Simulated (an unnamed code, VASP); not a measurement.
WSe3: VASP beside the unnamed code

```
W Se
1.0
     4.94250    0.00000    0.00000
     0.00000    4.94250    0.00000
     0.00000    0.00000    4.94250
W Se
1 3
Direct
  0.00000 0.00000 0.00000
  0.00000 0.00000 0.50000
  0.00000 0.50000 0.00000
  0.50000 0.00000 0.00000
```

Alike in both runs: task relaxation of cell and atoms; functional PBE; k mesh 8 × 8 × 8; occupations gaussian, width 0.1 eV; no spin polarisation.

|  | VASP | unnamed code |
| --- | --- | --- |
| version | VASP 6.6.1 | unnamed code |
| potentials or method | VASP PAW PBE potentials, release 64 (W_sv, Se) | scalar-relativistic, plane waves, PAW |
| plane-wave cutoff (eV) | 600 | 420 |
| valence electrons in the cell | 32 | 62 |

VASP gave:

- gap on the k mesh at the Fermi level, each at its own relaxed structure (eV): none
- relaxed volume (Å³/atom): 30.23
- relaxed length of the cell vector where the two differ most in proportion (Å): 4.945

Which values does the unnamed code return?

gap on the k mesh at the Fermi level, each at its own relaxed structure (eV): none; relaxed volume (Å³/atom): 30.18; relaxed length of the cell vector where the two differ most in proportion (Å): 4.943.

A gap of «none» marks a metal or a gap that the smearing closes. VASP's potentials hold 32 valence electrons a cell and the unnamed code's 62, so a difference there can come from the potentials and not from the codes.

Spin-orbit coupling is off throughout.

Time and hardware:

- unnamed code: 11 s of wall time on 2 threads of an Arm Neoverse V1, started by `dft run input.yaml --threads 2 --pin off --max-ram 7168MiB --backend cpu --events-out ev --progress --plain --runs-dir out`.

Each run was timed once on a host shared with other jobs, which can slow it. The unnamed code's time covers its whole relaxation, of 2 steps. The unnamed code was a development build.
